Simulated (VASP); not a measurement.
# BeS (F-43m) in VASP: a series of runs

Runs on BeS. Level: r2SCAN. Tasks: relaxation of the atoms.

Program: VASP 6.6.1. These are calculated values, not measurements. Logs are shortened: lines on timing, memory, paths and dates and some standing lists are left out, and cuts for length are marked.

**1. The cell of the first run**

The structure is cubic, space group F-43m (No. 216). The conventional cell has a = 4.868 Å, b = 4.868 Å, c = 4.868 Å, α = 90.00°, β = 90.00°, γ = 90.00°. Be (site symmetry -43m) has 4 S at 2.11 Å within 2.8 Å. Within 2.8 Å of S (site symmetry -43m) lie 4 Be at 2.11 Å.

**2. Relaxation of the atoms, r2SCAN**

POSCAR

```
BeS
1.0
    0.0000000000      2.4341052400      2.4341052400
    2.4341052400      0.0000000000      2.4341052400
    2.4341052400      2.4341052400      0.0000000000
Be S
1 1
Direct
    0.0000000000      0.0000000000      0.0000000000
    0.2500000000      0.2500000000      0.2500000000
```

INCAR.step1

```
PREC = Accurate ; ENCUT = 520
ISMEAR = -1 ; SIGMA = 0.02
LREAL = False ; LASPH = True
NELM = 80 ; GGA = PE
ALGO = Normal ; EDIFF = 1E-4
LWAVE = True ; LCHARG = False
```

INCAR.step2

```
PREC = Accurate ; ENCUT = 520
EDIFF = 1E-6 ; ISMEAR = -1
SIGMA = 0.02 ; LREAL = False
LASPH = True ; NELM = 80
ALGO = Normal ; ISIF = 2
LWAVE = False ; LCHARG = False
METAGGA = R2SCAN ; LMIXTAU = True
IBRION = 2 ; NSW = 50
EDIFFG = -0.01 ; ISTART = 1
```

KPOINTS

```
Automatic mesh
0
Gamma
  10 10 10
```

Potentials or basis: VASP PAW PBE potentials, release 64 (Be, S).

Started as:

```console
> cat potpaw_PBE.64/Be/POTCAR potpaw_PBE.64/S/POTCAR > POTCAR
> cp INCAR.step1 INCAR
> mpirun -np 1 vasp_std > vasp.out
> cp INCAR.step2 INCAR
> mpirun -np 1 vasp_std > vasp.out
```

OUTCAR:

```text
PREC = Accurate
   ENCUT = 520
   EDIFF = 1E-6
   ISMEAR = -1
   LREAL = False
   LASPH = True
   NELM = 80
   ISIF = 2
   METAGGA = R2SCAN
   IBRION = 2
   NSW = 50
   EDIFFG = -0.01
   ISTART = 1

 ion  position               nearest neighbor table
   1  0.000  0.000  0.000-   2 2.11   2 2.11   2 2.11   2 2.11
   2  0.250  0.250  0.250-   1 2.11   1 2.11   1 2.11   1 2.11

  LATTYP: Found a face centered cubic cell.
 ALAT       =     4.8682104800

  Lattice vectors:

 A1 = (   0.0000000000,   2.4341052400,   2.4341052400)
 A2 = (   2.4341052400,   0.0000000000,   2.4341052400)
 A3 = (   2.4341052400,   2.4341052400,   0.0000000000)

Analysis of symmetry for initial positions (statically):
=====================================================================
 Subroutine PRICEL returns:
 Original cell was already a primitive cell.

 Routine SETGRP: Setting up the symmetry group for a
 face centered cubic supercell.

 Subroutine GETGRP returns: Found 24 space group operations
 (whereof 24 operations were pure point group operations)
 out of a pool of 48 trial point group operations.

The static configuration has the point symmetry T_d .

Analysis of symmetry for dynamics (positions and initial velocities):
=====================================================================
 Subroutine PRICEL returns:
 Original cell was already a primitive cell.

 Routine SETGRP: Setting up the symmetry group for a
 face centered cubic supercell.

 Subroutine GETGRP returns: Found 24 space group operations
 (whereof 24 operations were pure point group operations)
 out of a pool of 48 trial point group operations.

The dynamic configuration has the point symmetry T_d .

 Subroutine INISYM returns: Found 24 space group operations
 (whereof 24 operations are pure point group operations),
 and found     1 'primitive' translations

----------------------------------------------------------------------------------------

                                     Primitive cell

  volume of cell :      28.8435

  direct lattice vectors                    reciprocal lattice vectors
     0.000000000  2.434105240  2.434105240    -0.205414290  0.205414290  0.205414290
     2.434105240  0.000000000  2.434105240     0.205414290 -0.205414290  0.205414290
     2.434105240  2.434105240  0.000000000     0.205414290  0.205414290 -0.205414290

  length of vectors
     3.442344643  3.442344643  3.442344643     0.355787987  0.355787987  0.355787987

  position of ions in fractional coordinates (direct lattice)
     0.000000000  0.000000000  0.000000000
     0.250000000  0.250000000  0.250000000

  ion indices of the primitive-cell ions
   primitive index   ion index
                 1           1
                 2           2

----------------------------------------------------------------------------------------

 KPOINTS: Automatic mesh

Automatic generation of k-mesh.
 Grid dimensions read from file:
 generate k-points for:   10   10   10

 Generating k-lattice:

  Cartesian coordinates                     Fractional coordinates (reciprocal lattice)
    -0.020541429  0.020541429  0.020541429     0.100000000  0.000000000  0.000000000
     0.020541429 -0.020541429  0.020541429     0.000000000  0.100000000  0.000000000
     0.020541429  0.020541429 -0.020541429     0.000000000  0.000000000  0.100000000

  Length of vectors
     0.035578799  0.035578799  0.035578799

  Shift w.r.t. Gamma in fractional coordinates (k-lattice)
     0.000000000  0.000000000  0.000000000

 Subroutine IBZKPT returns following result:
 ===========================================

 Found     47 irreducible k-points:

 Following reciprocal coordinates:
            Coordinates               Weight
  0.000000  0.000000  0.000000      1.000000
  0.100000  0.000000  0.000000      8.000000
  0.200000  0.000000  0.000000      8.000000
  0.300000  0.000000  0.000000      8.000000
  0.400000  0.000000  0.000000      8.000000
  0.500000  0.000000  0.000000      4.000000
[... 16 lines left out ...]
  0.300000  0.300000  0.000000      6.000000
  0.400000  0.300000  0.000000     24.000000
 [... further k-points ...]
   k-points           NKPTS =     47   k-points in BZ     NKDIM =     47   number of bands    NBANDS=      8
   number of dos      NEDOS =    301   number of ions     NIONS =      2
   total plane-waves  NPLWV =  21952
   dimension x,y,z NGX =    28 NGY =   28 NGZ =   28
   dimension x,y,z NGXF=    56 NGYF=   56 NGZF=   56
   ions per type =               1   1
   NGX,Y,Z   is equivalent  to a cutoff of  13.52, 13.52, 13.52 a.u.
   NGXF,Y,Z  is equivalent  to a cutoff of  27.04, 27.04, 27.04 a.u.
 SYSTEM =  unknown system
   PREC   = accura    normal or accurate (medium, high low for compatibility)
   ISTART =      1    job   : 0-new  1-cont  2-samecut
   ICHARG =      0    charge: 1-file 2-atom 10-const
   ISPIN  =      1    spin polarized calculation?
   LNONCOLLINEAR =      F non collinear calculations
   LSORBIT =      F    spin-orbit coupling
   LASPH  =      T    aspherical Exc in radial PAW
   ENCUT  =  520.0 eV  38.22 Ry    6.18 a.u.   6.40  6.40  6.40*2*pi/ulx,y,z
   NELM   =     80;   NELMIN=  2; NELMDL=  0     # of ELM steps
   EDIFF  = 0.1E-05   stopping-criterion for ELM
   LREAL  =      F    real-space projection
   EDIFFG = -.1E-01   stopping-criterion for IOM
   NSW    =     50    number of steps for IOM
   IBRION =      2    ionic relax: 0-MD 1-quasi-New 2-CG
   NFREE  =      1    steps in history (QN), initial steepest desc. (CG)
   ISIF   =      2    stress and relaxation
   ISYM   =      2    0-nonsym 1-usesym 2-fastsym
   POTIM  = 0.5000    time-step for ionic-motion
   TEBEG  =    0.0;   TEEND  =   0.0 temperature during run
   PSTRESS=    0.0 pullay stress
   NELECT =       8.0000    total number of electrons
   NUPDOWN=      -1.0000    fix difference up-down
   EMIN   =  10.00;   EMAX   =-10.00  energy-range for DOS
   EFERMI =   0.00;   METHOD = LEGACY
   ISMEAR =    -1;   SIGMA  =   0.02  broadening in eV -4-tet -1-fermi 0-gaus
   EFERMI_NEDOS =   21; number of points for ismear=-14 and -15
   IALGO  =     38    algorithm
   IMIX   =      4    mixing-type and parameters
     AMIX     =   0.40;   BMIX     =  1.00
     AMIX_MAG =   1.60;   BMIX_MAG =  1.00
  volume/ion in A,a.u.               =      14.42        97.32
  Fermi-wavevector in a.u.,A,eV,Ry     =   1.067633  2.017535 15.508479  1.139841
  Thomas-Fermi vector in A             =   2.203256
   LORBIT       =      0    0 simple, 1 ext, 2 COOP (PROOUT), +10 PAW based schemes
   METAGGA = R2SCAN    functional components
   LHFCALC =     F    Hartree Fock is set to
   AEXX    =    0.0000 exact exchange contribution
   IVDW    =     0    specifies the selected vdW correction
   LEPSILON=     F    determine dielectric tensor
   LRPA    =     F    only Hartree local field effects (RPA)
 conjugate gradient relaxation of ions
 non-spin polarized calculation
  energy-cutoff  :      520.00
  volume of cell :       28.84
 maximum number of plane-waves:       794
 NGX is ok and might be reduce to    28

 number of electron       7.9999999 magnetization

 Free energy of the ion-electron system (eV)
  ---------------------------------------------------
  ext. energy  EPLUGINS =         0.00000000
  ---------------------------------------------------
  free energy    TOTEN  =       -14.78665223 eV

  energy without entropy =      -14.78665223  energy(sigma->0) =      -14.78665223

 E-fermi :   4.2460     XC(G=0): -10.1346

 val. band max:        3.8510157842   @ k =   0.0000   0.0000   0.0000
 cond. band min:       7.4489511259   @ k =   0.5000   0.5000   0.0000
 fundamental gap:      3.5979353417
 Fermi energy:         4.2459953148

 k-point     1 :       0.0000    0.0000    0.0000
  band No.  band energies     occupation
      1     -10.3678      2.00000
      2       3.8510      2.00000
      3       3.8510      2.00000
      4       3.8510      2.00000
      5      10.1149      0.00000
      6      10.1149      0.00000
      7      10.1149      0.00000
      8      10.4379      0.00000

 k-point     2 :       0.1000    0.0000    0.0000
  band No.  band energies     occupation
      1     -10.2502      2.00000
      2       3.0326      2.00000
      3       3.7195      2.00000
      4       3.7195      2.00000
      5      10.0931      0.00000
      6      10.3612      0.00000
      7      10.3612      0.00000
      8      11.2905      0.00000

 k-point     3 :       0.2000    0.0000    0.0000
  band No.  band energies     occupation
      1      -9.9151      2.00000
      2       1.3724      2.00000
      3       3.4174      2.00000
      4       3.4174      2.00000
      5      10.0442      0.00000
      6      10.8568      0.00000
      7      10.8568      0.00000
      8      13.0001      0.00000

 k-point     4 :       0.3000    0.0000    0.0000
  band No.  band energies     occupation
      1      -9.4278      2.00000
      2      -0.2958      2.00000
      3       3.1046      2.00000
      4       3.1046      2.00000
      5       9.9825      0.00000
      6      11.1113      0.00000
      7      11.1113      0.00000
      8      14.6193      0.00000

 k-point     5 :       0.4000    0.0000    0.0000
  band No.  band energies     occupation
      1      -8.9415      2.00000
      2      -1.5504      2.00000
      3       2.8860      2.00000
      4       2.8860      2.00000
      5       9.9310      0.00000
      6      11.0570      0.00000
      7      11.0570      0.00000
      8      15.5967      0.00000
[... 177 lines left out ...]
 k-point    22 :      -0.2000    0.2000    0.0000
  band No.  band energies     occupation
      1      -9.2627      2.00000
      2       0.0513      2.00000
      3       1.4918      2.00000
      4       3.1629      2.00000
      5      10.7637      0.00000
      6      11.5695      0.00000
      7      11.8842      0.00000
      8      13.2614      0.00000

 k-point    23 :       0.3000    0.3000    0.0000
  band No.  band energies     occupation
      1      -9.1134      2.00000
      2       0.3619      2.00000
      3       1.8685      2.00000
      4       1.8685      2.00000
      5       8.4735      0.00000
      6      10.3392      0.00000
      7      14.2868      0.00000
      8      14.2868      0.00000

 k-point    24 :       0.4000    0.3000    0.0000
  band No.  band energies     occupation
      1      -8.7309      2.00000
      2      -0.3917      2.00000
      3       1.3796      2.00000
      4       1.6403      2.00000
      5       8.4356      0.00000
      6      10.2110      0.00000
      7      14.7825      0.00000
      8      14.9005      0.00000

 [... further k-points ...]

------------------------ aborting loop because EDIFF is reached ----------------------------------------

  FORCE on cell =-STRESS in cart. coord.  units (eV):
  Direction    XX          YY          ZZ          XY          YZ          ZX
  --------------------------------------------------------------------------------------
  -------------------------------------------------------------------------------------
  Total        0.0529387      0.0529387      0.0529387      0.0000000     -0.0000000      0.0000000
  in kB        2.9405985      2.9405985      2.9405985      0.0000000     -0.0000000      0.0000000
  external PRESSURE =       2.9405985 kB  Pullay stress =       0.0000000 kB

 VOLUME and BASIS-vectors are now :
 -----------------------------------------------------------------------------
  energy-cutoff  :      520.00
  volume of cell :       28.84
      direct lattice vectors                 reciprocal lattice vectors
     0.000000000  2.434105240  2.434105240    -0.205414290  0.205414290  0.205414290
     2.434105240  0.000000000  2.434105240     0.205414290 -0.205414290  0.205414290
     2.434105240  2.434105240  0.000000000     0.205414290  0.205414290 -0.205414290

 POSITION                                       TOTAL-FORCE (eV/Angst)
 -----------------------------------------------------------------------------------
      0.00000      0.00000      0.00000        -0.000000     -0.000000     -0.000000
      1.21705      1.21705      1.21705         0.000000      0.000000      0.000000
 -----------------------------------------------------------------------------------
    total drift:                                0.000000      0.000000      0.000000

  FREE ENERGIE OF THE ION-ELECTRON SYSTEM (eV)
  ---------------------------------------------------
  free  energy   TOTEN  =       -14.7866522275 eV

  energy  without entropy=      -14.7866522275  energy(sigma->0) =      -14.78665223

 reached required accuracy - stopping structural energy minimisation
```

Wall time 26 s (1 thread of Intel Xeon 6975P-C (Granite Rapids), shared host); peak memory 0.15 GiB.

What came out:

```yaml
Free_energy: -14.7867 eV
Pressure_after_relaxing: 0.3 GPa
Band_gap_on_the_k_mesh: 3.60 eV (least direct gap 6.26 eV)
```

Final structure:
```
CELL_PARAMETERS angstrom
0.00000 2.43411 2.43411
2.43411 0.00000 2.43411
2.43411 2.43411 0.00000
ATOMIC_POSITIONS crystal
Be 0.00000 0.00000 0.00000
S 0.25000 0.25000 0.25000
```

Caveat: the relaxation stopped at its first step, so nothing moved; the PAW data sets were made with another functional, which shifts forces and pressure a little. A k mesh can miss the band edges.

(Part 1 of 2 ends here.)
